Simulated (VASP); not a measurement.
Runs of VASP 6.6.1 on HoO3. The structure is that of space group P4/mmm (No. 123), or close to it. The cells are those of the table. The cell was built from a structure type or drawn by symmetry, and may not be a known phase.

```csv
task,cell,k mesh,gap on the mesh (eV),pressure (GPa),relaxed volume (Å³/atom)
single point,"a = 3.322, b = 3.322, c = 4.358 Å, 4 atoms",14 × 14 × 12,none,0.7,-
relaxation of cell and atoms,"relaxed from a = 3.745, b = 3.745, c = 4.018 Å, 4 atoms",4 × 4 × 4,none,0.3,12.28
single point,"a = 3.410, b = 3.410, c = 4.223 Å, 4 atoms",6 × 6 × 4,none,0.7,-
relaxation of cell and atoms,"relaxed from a = 3.410, b = 3.410, c = 4.223 Å, 4 atoms",6 × 6 × 4,none,0.2,12.13
single point,"a = 3.745, b = 3.745, c = 4.018 Å, 4 atoms",4 × 4 × 4,none,(a),-
```

Alike in all rows: level PBE; potentials or basis VASP PAW PBE potentials, release 64 (Ho_3, O), 4f in core; no spin polarisation; cutoff (eV) 600; smearing gaussian 0.1 eV.

Q: Estimate the missing entries.

A: (a) -2.2.

Caveats: some runs use coarse meshes; spin-orbit coupling is left out, which moves the levels of the heavy elements; the 4f electrons are frozen in the core, so they carry no moment and show no levels; an odd number of electrons without spin polarisation forces a metal; a magnetic or distorted state may lie lower; the run has no spin polarisation.

A k mesh can miss the band edges, and the runs leave out spin-orbit coupling on Ho.

A gap of «none» marks levels without a gap at the run's occupations.

Wall-clock times with 4 atoms in the input: PBE single point (3 runs), 21 s to 2.8 min each; PBE cell relaxation (2 runs), 88 s to 1.7 min each. They ran on one MPI rank of Intel Xeon 6975P-C (Granite Rapids). Launch command: `mpirun -np 1 vasp_std > vasp.out`. The times give a sense of scale, and aren't a controlled comparison. The hosts were shared with other jobs, which can slow a run.
